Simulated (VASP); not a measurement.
Input of a VASP 6.6.1 run:

Contents of INCAR:

```
  PREC = Accurate
  ENCUT = 500
  EDIFF = 1E-6
  ISMEAR = 0
  SIGMA = 0.01
  LREAL = F
  LASPH = T
  NELM = 120
  ALGO = Normal
  ISIF = 2
  LWAVE = F
  LCHARG = F
  GGA = CA
  NBANDS = 19
  GGA_COMPAT = F
```

File KPOINTS:

```
Automatic mesh
0
Gamma
  5 5 3
```

Contents of POSCAR:

```
ZrSeS
1.0
    3.7748593198      0.0000000000      0.0000000000
   -1.8874296599      3.2691240175      0.0000000000
    0.0000000000      0.0000000000      6.2761124086
Zr Se S
1 1 1
Direct
    0.6666666667      0.3333333333      0.0125100000
    0.3333333333      0.6666666667      0.7533780000
    0.0000000000      0.0000000000      0.2341120000
```

Potentials or basis: VASP PAW LDA potentials, release 64 (Zr_sv, Se, S).

Command:

```console
$ cat potpaw_LDA.64/Zr_sv/POTCAR potpaw_LDA.64/Se/POTCAR potpaw_LDA.64/S/POTCAR > POTCAR
$ mpirun -np 1 vasp_std > vasp.out
```

**Question.** Estimate the pressure.

**Answer.** -5.5 GPa.

**Question.** What does it give for the band gap on the k mesh?

**Answer.** 0.65 eV, indirect (least direct gap 1.15 eV).

**Question.** What does it give for the largest force?

**Answer.** 0.524 eV/Å.

Stress tensor (GPa, compression positive):
```
-5.93  0.00  0.00
 0.00 -5.93  0.00
 0.00  0.00 -4.61
```

A k mesh can miss the band edges. LDA gaps usually lie below the measured ones, often by a third to a half.

Timing: the LDA single point behind this (3 atoms in its input) took 6.5 s of wall time on one MPI rank of Intel Xeon 6975P-C (Granite Rapids). The host was shared with other jobs.
